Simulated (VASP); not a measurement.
BeS5:

```
Be S
1.0
     5.35323    0.00000    0.00000
     0.00000    5.35323    0.00000
     0.00000    0.00000    4.32670
Be S
1 5
Direct
  0.50000 0.50000 0.00000
  0.50000 0.50000 0.50000
  0.23864 0.23864 0.00000
  0.76136 0.76136 0.00000
  0.76136 0.23864 0.00000
  0.23864 0.76136 0.00000
```

The cell was generated, and may not be a known phase.

```yaml
Program: VASP 6.6.1
Task: relaxation of cell and atoms
Functional: PBE
Potentials_or_basis: VASP PAW PBE potentials, release 64 (Be, S)
Cutoff: 600 eV
k_mesh: 4 × 4 × 4
Occupations: gaussian, width 0.1 eV
Spin: no spin polarisation
```

At the start: pressure 4.1 GPa; volume 20.67 Å³/atom.

Task: Where does the relaxation end?

Result: Over 24 steps the energy falls by 403.9 meV/atom and the volume is 31.15 Å³/atom (+50.7 %); space group P4/mmm (No. 123, to 0.1 Å) before and after.

Step by step:
```tsv
step	energy change (eV)	largest force (eV/Å)	pressure (GPa)	volume (Å³)
1	0.0000	2.0900	4.08	123.99
2	-0.6564	1.1622	-2.04	133.67
3	-0.7732	1.0367	-3.66	138.19
4	-0.8805	1.0732	-5.42	147.53
5	-1.3371	0.2888	-0.86	138.44
6	-1.3396	0.1279	-1.30	139.00
7	-1.5401	0.1075	0.10	133.98
8	-1.6865	0.0607	2.37	127.86
9	-1.2930	0.0538	10.89	115.26
10	-1.7011	0.0513	3.13	126.20
11	-1.8237	0.6829	1.17	129.76
12	-1.8279	0.8606	0.75	130.69
13	-1.9611	0.7907	0.32	135.29
14	-2.2629	0.2518	1.12	149.15
15	-1.5602	3.2383	8.84	176.69
16	-2.2630	0.7944	3.31	154.77
17	-2.3154	0.5403	2.55	160.17
18	-2.3751	0.0177	1.27	173.21
19	-2.3812	0.1640	0.90	178.36
20	-2.4039	0.1374	0.56	181.02
21	-2.4204	0.0517	-0.28	189.12
22	-2.4230	0.0729	-0.08	186.97
23	-2.4230	0.0747	-0.07	186.80
24	-2.4236	0.0321	0.02	186.90
```

Final structure:
```
Be S
1.0
     7.09857    0.00000    0.00000
     0.00000    7.09857    0.00000
     0.00000    0.00000    3.70905
Be S
1 5
Direct
  0.50000 0.50000 0.00000
  0.50000 0.50000 0.50000
  0.14963 0.14963 0.00000
  0.85037 0.85037 0.00000
  0.85037 0.14963 0.00000
  0.14963 0.85037 0.00000
```

Caveat: the k points lie up to 0.42 Å⁻¹ apart in the final cell; the volume moved by over 15 % at a fixed basis, so the end points are rough.

Run time: the PBE cell relaxation behind this (6 atoms in its input) took 18 min of wall time on one MPI rank of Intel Xeon 6975P-C (Granite Rapids). Launch command: `mpirun -np 1 vasp_std > vasp.out`. The host was shared with other jobs.
